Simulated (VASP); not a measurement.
Write the native input for VASP 6.6.1 that does the following.

```
Task                   : single point
Functional             : LDA
Potentials or basis    : VASP PAW LDA potentials, release 64 (Sn_d, Pb_d, Se)
Cutoff                 : 500 eV
k mesh                 : 6 × 6 × 2
Occupations            : gaussian, width 0.01 eV
Spin                   : no spin polarisation
Dipole correction      : no
Further INCAR settings : ALGO = Normal; EDIFF = 1e-06; NBANDS = 39
```

The structure of Sn2PbSe3 lies in POSCAR:

```
Sn2PbSe3
1.0
    4.2964200000      0.0000000000      0.0000000000
   -2.1482100000      3.7208000000      0.0000000000
    0.0000000000      0.0000000000     10.5274100000
Sn Pb Se
2 1 3
Direct
    0.3333333333      0.6666666667      0.6638100000
    0.6666666667      0.3333333333      0.3361900000
    0.0000000000      0.0000000000      0.0000000000
    0.3333333333      0.6666666667      0.1732400000
    0.6666666667      0.3333333333      0.8267600000
    0.0000000000      0.0000000000      0.5000000000
```

These files were run (other wordings do the same):

INCAR

```
SYSTEM = Sn2PbSe3
PREC     = Accurate       ! precision mode
ENCUT    = 500            ! plane-wave cutoff, eV
EDIFF    = 1E-6           ! SCF threshold, eV
ISMEAR   = 0              ! smearing method
SIGMA    = 0.01           ! smearing width, eV
LREAL    = .False.        ! projectors in reciprocal space
LASPH    = .True.         ! aspherical terms in the spheres
NELM     = 120            ! most SCF steps
ALGO     = Normal         ! electronic algorithm
ISIF     = 2              ! what is computed and relaxed
LWAVE    = .False.        ! write WAVECAR
LCHARG   = .False.        ! write CHGCAR
GGA      = CA             ! functional
NBANDS   = 39             ! bands
GGA_COMPAT= .False.
```

KPOINTS

```
Automatic mesh
0
Gamma
  6 6 2
  0 0 0
```

Potentials or basis: VASP PAW LDA potentials, release 64 (Sn_d, Pb_d, Se).

Run with:

```bash
$ cat potpaw_LDA.64/Sn_d/POTCAR potpaw_LDA.64/Pb_d/POTCAR potpaw_LDA.64/Se/POTCAR > POTCAR
$ mpirun -np 1 vasp_std > vasp.out
```

Results of the run:

| Property | Result |
| --- | --- |
| Pressure | -3.6 GPa |
| Largest force | 0.008 eV/Å |
| Band gap on the k mesh | 0.31 eV |

Caveat: the cell stands under tension; spin-orbit coupling is left out, which moves the levels of the heavy elements.

Run time: 120 s on 1 thread of Intel Xeon 8481C, on a shared host, peak memory 0.27 GiB.
